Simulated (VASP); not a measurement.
# InSb (F-43m) in VASP: notebook, part 2 of 2

VASP 6.6.1.

## 3. Relaxation of cell and atoms, PBE, target pressure 1 GPa, at which the enthalpy is minimised

This run uses another cell than the first one, of 36.55 Å³/atom.

Input file INCAR:

```
PREC = Accurate
ENCUT = 600
EDIFF = 1E-6
ISMEAR = -1
SIGMA = 0.15
LREAL = F
LASPH = T
NELM = 80
ALGO = Normal
ISIF = 3
LWAVE = F
LCHARG = F
GGA = PE
IBRION = 2
NSW = 80
EDIFFG = -0.001
PSTRESS = 10.0
```

Input file KPOINTS:

```
Automatic mesh
0
Gamma
  12 12 12
```

Input file POSCAR:

```
InSb
1.0
    0.0000000000      3.3185740835      3.3185740835
    3.3185740835      0.0000000000      3.3185740835
    3.3185740835      3.3185740835      0.0000000000
In Sb
1 1
Direct
    0.0000000000      0.0000000000      0.0000000000
    0.7500000000      0.7500000000      0.7500000000
```

Potentials or basis: VASP PAW PBE potentials, release 64 (In_d, Sb).

Command:

```
$ cat potpaw_PBE.64/In_d/POTCAR potpaw_PBE.64/Sb/POTCAR > POTCAR
$ mpirun -np 1 vasp_std > vasp.out
```

OUTCAR:

```text
PREC = Accurate
   ENCUT = 600
   EDIFF = 1E-6
   ISMEAR = -1
   LREAL = F
   LASPH = T
   NELM = 80
   ISIF = 3
   GGA = PE
   IBRION = 2
   NSW = 80
   EDIFFG = -0.001
   PSTRESS = 10.0

 ion  position               nearest neighbor table
   1  0.000  0.000  0.000-   2 2.87   2 2.87   2 2.87   2 2.87
   2  0.750  0.750  0.750-   1 2.87   1 2.87   1 2.87   1 2.87

  LATTYP: Found a face centered cubic cell.
 ALAT       =     6.6371481670

  Lattice vectors:

 A1 = (   0.0000000000,   3.3185740835,   3.3185740835)
 A2 = (   3.3185740835,   0.0000000000,   3.3185740835)
 A3 = (   3.3185740835,   3.3185740835,   0.0000000000)

Analysis of symmetry for initial positions (statically):
=====================================================================
 Subroutine PRICEL returns:
 Original cell was already a primitive cell.

 Routine SETGRP: Setting up the symmetry group for a
 face centered cubic supercell.

 Subroutine GETGRP returns: Found 24 space group operations
 (whereof 24 operations were pure point group operations)
 out of a pool of 48 trial point group operations.

The static configuration has the point symmetry T_d .

Analysis of symmetry for dynamics (positions and initial velocities):
=====================================================================
 Subroutine PRICEL returns:
 Original cell was already a primitive cell.

 Routine SETGRP: Setting up the symmetry group for a
 face centered cubic supercell.

 Subroutine GETGRP returns: Found 24 space group operations
 (whereof 24 operations were pure point group operations)
 out of a pool of 48 trial point group operations.

The dynamic configuration has the point symmetry T_d .

 Subroutine INISYM returns: Found 24 space group operations
 (whereof 24 operations are pure point group operations),
 and found     1 'primitive' translations

----------------------------------------------------------------------------------------

                                     Primitive cell

  volume of cell :      73.0945

  direct lattice vectors                    reciprocal lattice vectors
     0.000000000  3.318574084  3.318574084    -0.150667120  0.150667120  0.150667120
     3.318574084  0.000000000  3.318574084     0.150667120 -0.150667120  0.150667120
     3.318574084  3.318574084  0.000000000     0.150667120  0.150667120 -0.150667120

  length of vectors
     4.693172477  4.693172477  4.693172477     0.260963107  0.260963107  0.260963107

  position of ions in fractional coordinates (direct lattice)
     0.000000000  0.000000000  0.000000000
     0.750000000  0.750000000  0.750000000

  ion indices of the primitive-cell ions
   primitive index   ion index
                 1           1
                 2           2

----------------------------------------------------------------------------------------

 KPOINTS: Automatic mesh

Automatic generation of k-mesh.
 Grid dimensions read from file:
 generate k-points for:   12   12   12

 Generating k-lattice:

[... 54 lines left out ...]
   ICHARG =      2    charge: 1-file 2-atom 10-const
   ISPIN  =      1    spin polarized calculation?
   LNONCOLLINEAR =      F non collinear calculations
   LSORBIT =      F    spin-orbit coupling
   LASPH  =      T    aspherical Exc in radial PAW
   ENCUT  =  600.0 eV  44.10 Ry    6.64 a.u.   9.37  9.37  9.37*2*pi/ulx,y,z
   NELM   =     80;   NELMIN=  2; NELMDL= -5     # of ELM steps
   EDIFF  = 0.1E-05   stopping-criterion for ELM
   LREAL  =      F    real-space projection
   EDIFFG = -.1E-02   stopping-criterion for IOM
   NSW    =     80    number of steps for IOM
   IBRION =      2    ionic relax: 0-MD 1-quasi-New 2-CG
   NFREE  =      1    steps in history (QN), initial steepest desc. (CG)
   ISIF   =      3    stress and relaxation
   ISYM   =      2    0-nonsym 1-usesym 2-fastsym
   POTIM  = 0.5000    time-step for ionic-motion
   TEBEG  =    0.0;   TEEND  =   0.0 temperature during run
   PSTRESS=   10.0 pullay stress
   NELECT =      18.0000    total number of electrons
   NUPDOWN=      -1.0000    fix difference up-down
   EMIN   =  10.00;   EMAX   =-10.00  energy-range for DOS
   EFERMI =   0.00;   METHOD = LEGACY
   ISMEAR =    -1;   SIGMA  =   0.15  broadening in eV -4-tet -1-fermi 0-gaus
   EFERMI_NEDOS =   21; number of points for ismear=-14 and -15
   IALGO  =     38    algorithm
   IMIX   =      4    mixing-type and parameters
     AMIX     =   0.40;   BMIX     =  1.00
     AMIX_MAG =   1.60;   BMIX_MAG =  1.00
  volume/ion in A,a.u.               =      36.55       246.63
  Fermi-wavevector in a.u.,A,eV,Ry     =   1.026134  1.939112 14.326273  1.052951
  Thomas-Fermi vector in A             =   2.160011
   LORBIT       =      0    0 simple, 1 ext, 2 COOP (PROOUT), +10 PAW based schemes
   GGA     = PE    functional components
   LHFCALC =     F    Hartree Fock is set to
   AEXX    =    0.0000 exact exchange contribution
   IVDW    =     0    specifies the selected vdW correction
   LEPSILON=     F    determine dielectric tensor
   LRPA    =     F    only Hartree local field effects (RPA)
 conjugate gradient relaxation of ions
 non-spin polarized calculation
  energy-cutoff  :      600.00
  volume of cell :       73.09
 maximum number of plane-waves:      2468
 NGX is ok and might be reduce to    40

--------------------------------------- Ionic step        1  -------------------------------------------

 number of electron      18.0000000 magnetization

 Free energy of the ion-electron system (eV)
  ---------------------------------------------------
  ext. energy  EPLUGINS =         0.00000000
  ---------------------------------------------------
  free energy    TOTEN  =        -6.95562891 eV

  energy without entropy =       -6.94699642  energy(sigma->0) =       -6.95131266

------------------------ aborting loop because EDIFF is reached ----------------------------------------

  FORCE on cell =-STRESS in cart. coord.  units (eV):
  Direction    XX          YY          ZZ          XY          YZ          ZX
  --------------------------------------------------------------------------------------
  -------------------------------------------------------------------------------------
  Total       -0.0012174     -0.0012174     -0.0012174      0.0000000      0.0000000      0.0000000
  in kB       -0.0266854     -0.0266854     -0.0266854      0.0000000      0.0000000      0.0000000
  external PRESSURE =     -10.0266854 kB  Pullay stress =      10.0000000 kB
[... 97 lines left out ...]
  energy  without entropy=       -6.9425935482  energy(sigma->0) =       -6.94629050

  enthalpy is  TOTEN    =        -6.5054312825 eV   P V=        0.4445561756

[... ionic steps 4 to 13 ...]

--------------------------------------- Ionic step       14  -------------------------------------------

 number of electron      17.9999999 magnetization

------------------------ aborting loop because EDIFF is reached ----------------------------------------
[... 71 lines left out ...]
--------------------------------------- Ionic step       16  -------------------------------------------

 number of electron      17.9999999 magnetization

 Free energy of the ion-electron system (eV)
  ---------------------------------------------------
  ext. energy  EPLUGINS =         0.00000000
  ---------------------------------------------------
  free energy    TOTEN  =        -6.95007312 eV

  energy without entropy =       -6.94267082  energy(sigma->0) =       -6.94637197

 E-fermi :   4.8711     XC(G=0):  -8.4882

 val. band max:        4.6223644529   @ k =   0.0000   0.0000   0.0000
 cond. band min:       5.0820983006   @ k =   0.5000   0.0000   0.0000
 fundamental gap:      0.4597338476
 Fermi energy:         4.8710597038

 k-point     1 :       0.0000    0.0000    0.0000
  band No.  band energies     occupation
      1      -9.8864      2.00000
      2      -9.8864      2.00000
      3      -9.8864      2.00000
      4      -9.8135      2.00000
      5      -9.8135      2.00000
      6      -5.8082      2.00000
      7       4.1693      1.98159
      8       4.6224      1.67993
      9       4.6224      1.67993
     10       4.6224      1.67993
     11       7.5886      0.00000
     12       7.5886      0.00000
     13       7.5886      0.00000
[... 354 lines left out ...]
  band No.  band energies     occupation
      1      -9.9298      2.00000
      2      -9.8671      2.00000
      3      -9.8656      2.00000
      4      -9.8146      2.00000
      5      -9.8124      2.00000
      6      -4.4152      2.00000
      7      -0.7342      2.00000
      8       2.4003      2.00000
      9       3.4355      1.99986
     10       6.2664      0.00018
     11       8.3140      0.00000
     12       9.0830      0.00000
     13      10.8542      0.00000

 [... further k-points ...]
[... 5 lines left out ...]
  --------------------------------------------------------------------------------------
  -------------------------------------------------------------------------------------
  Total        0.4434966      0.4434966      0.4434966      0.0000000     -0.0000000     -0.0000000
  in kB        9.9742316      9.9742316      9.9742316      0.0000000     -0.0000000     -0.0000000
  external PRESSURE =      -0.0257684 kB  Pullay stress =      10.0000000 kB
[... 21 lines left out ...]
  energy  without entropy=       -6.9426708188  energy(sigma->0) =       -6.94637197

  enthalpy is  TOTEN    =        -6.5054307256 eV   P V=        0.4446423925

 reached required accuracy - stopping structural energy minimisation
```

OSZICAR:

```text
N       E                     dE             d eps       ncg     rms          rms(c)
DAV:   1     0.115187654927E+03    0.11519E+03   -0.86289E+03  1872   0.149E+03
DAV:   2     0.681892411613E+00   -0.11451E+03   -0.11208E+03  1992   0.324E+02
DAV:   3    -0.683222985691E+01   -0.75141E+01   -0.74622E+01  2442   0.879E+01
DAV:   4    -0.704037544170E+01   -0.20815E+00   -0.20805E+00  2200   0.173E+01
[... 78 lines left out ...]
  15 F= -.65054302E+01 E0= -.65017255E+01  d E =-.101621E-05
       N       E                     dE             d eps       ncg     rms          rms(c)
DAV:   1    -0.695007665696E+01    0.61628E-04   -0.79089E-05  2377   0.177E-01    0.112E-02
DAV:   2    -0.695007343052E+01    0.32264E-05   -0.63351E-06  1522   0.565E-02    0.415E-03
DAV:   3    -0.695007311812E+01    0.31240E-06   -0.14994E-06   946   0.252E-02
  16 F= -.65054307E+01 E0= -.65017296E+01  d E =-.155454E-05
```

CONTCAR:

```text
InSb
   1.00000000000000
     0.0000000000000000    3.2902620197948584    3.2902620197948580
     3.2902620197948584   -0.0000000000000000    3.2902620197948580
     3.2902620197948584    3.2902620197948584   -0.0000000000000000
  In              Sb
     1     1
Direct
     0.0000000000000000    0.0000000000000000    0.0000000000000000
     0.7500000000000000    0.7500000000000000    0.7500000000000000

  0.00000000E+00  0.00000000E+00  0.00000000E+00
  0.00000000E+00  0.00000000E+00  0.00000000E+00
```

Run time: 3.3 min. Hardware: 1 thread of AMD EPYC 9R45 (Zen 5), shared host; peak memory 0.28 GiB.

Results:

```
Free energy                                                : -6.9501 eV
Relaxed volume                                             : 35.62 Å³/atom
Relaxed cell                                               : a = 4.653 Å, b = 4.653 Å, c = 4.653 Å, α = 60.00°, β = 60.00°, γ = 60.00°
Space group after relaxing (to 0.1 Å)                      : F-43m (No. 216)
Energy change on relaxing (the run minimises the enthalpy) : +2.8 meV/atom
Ionic steps                                                : 16
Pressure after relaxing                                    : 1.0 GPa
Band gap on the k mesh                                     : zero (filled and empty bands touch)
```

The path:
| step | energy change (eV) | largest force (eV/Å) | pressure (GPa) | volume (Å³) |
| --- | --- | --- | --- | --- |
| 1 | 0.0000 | 0.0000 | 0.00 | 73.09 |
| 2 | 0.0094 | 0.0000 | 1.32 | 70.70 |
| 3 | 0.0056 | 0.0000 | 1.01 | 71.23 |
| 4 | 0.0054 | 0.0000 | 0.98 | 71.26 |
| 5 | 0.0054 | 0.0000 | 0.98 | 71.26 |
| 6 | 0.0054 | 0.0000 | 0.98 | 71.26 |
| 7 | 0.0054 | 0.0000 | 0.98 | 71.26 |
| 8 | 0.0054 | 0.0000 | 0.98 | 71.26 |
| 9 | 0.0054 | 0.0000 | 0.98 | 71.26 |
| 10 | 0.0054 | 0.0000 | 0.98 | 71.26 |
| 11 | 0.0054 | 0.0000 | 0.98 | 71.26 |
| 12 | 0.0054 | 0.0000 | 0.98 | 71.26 |
| 13 | 0.0054 | 0.0000 | 0.98 | 71.26 |
| 14 | 0.0055 | 0.0000 | 0.98 | 71.26 |
| 15 | 0.0055 | 0.0000 | 0.97 | 71.25 |
| 16 | 0.0056 | 0.0000 | 1.00 | 71.24 |

Final structure:
```
CELL_PARAMETERS angstrom
0.00000 3.29026 3.29026
3.29026 0.00000 3.29026
3.29026 3.29026 0.00000
ATOMIC_POSITIONS crystal
In 0.00000 0.00000 0.00000
Sb 0.75000 0.75000 0.75000
```

Caveat: the cell is relaxed towards a set pressure, so the run minimises the enthalpy, not the energy; semilocal functionals underestimate gaps, and a narrow one can read as zero; spin-orbit coupling is left out, which moves the levels of the heavy elements.

The gap in the log of VASP goes by the Fermi energy; the results here count the filled bands.